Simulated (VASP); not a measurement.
A run of VASP 6.6.1:

Contents of INCAR:

```
SYSTEM = InTe4
PREC = Accurate
ENCUT = 600
EDIFF = 1E-6
ISMEAR = 0
SIGMA = 0.1
LREAL = .False.
LASPH = .True.
NELM = 100
ALGO = Normal
ISIF = 3
LWAVE = .False.
LCHARG = .False.
GGA = PE
IBRION = 2
NSW = 90
EDIFFG = -0.04
```

File KPOINTS:

```
regular mesh
0
Gamma
  4 4 4
  0 0 0
```

POSCAR

```
InTe4
1.0
    5.8493716000      0.0000000000      0.0000000000
    0.0000000000      5.8493716000      0.0000000000
    0.0000000000      0.0000000000      5.8493716000
In Te
1 4
Direct
    0.5000000000      0.5000000000      0.5000000000
    0.5000000000      0.0000000000      0.0000000000
    0.0000000000      0.5000000000      0.0000000000
    0.0000000000      0.0000000000      0.5000000000
    0.0000000000      0.0000000000      0.0000000000
```

Potentials or basis: VASP PAW PBE potentials, release 64 (In_d, Te).

Run with:

```bash
$ cat potpaw_PBE.64/In_d/POTCAR potpaw_PBE.64/Te/POTCAR > POTCAR
$ mpirun -np 1 vasp_std > vasp.out
```

Hardware: 1 thread of AMD EPYC 7R13 Processor (Zen 3), on a shared host.

Problem. How long does it take, and how much memory?

Solution. Run time: 66 s on 1 thread of AMD EPYC 7R13 Processor (Zen 3), with other jobs on the host, peak memory 0.32 GiB. Counts: scf iterations 20, k points 10, ion steps 2.
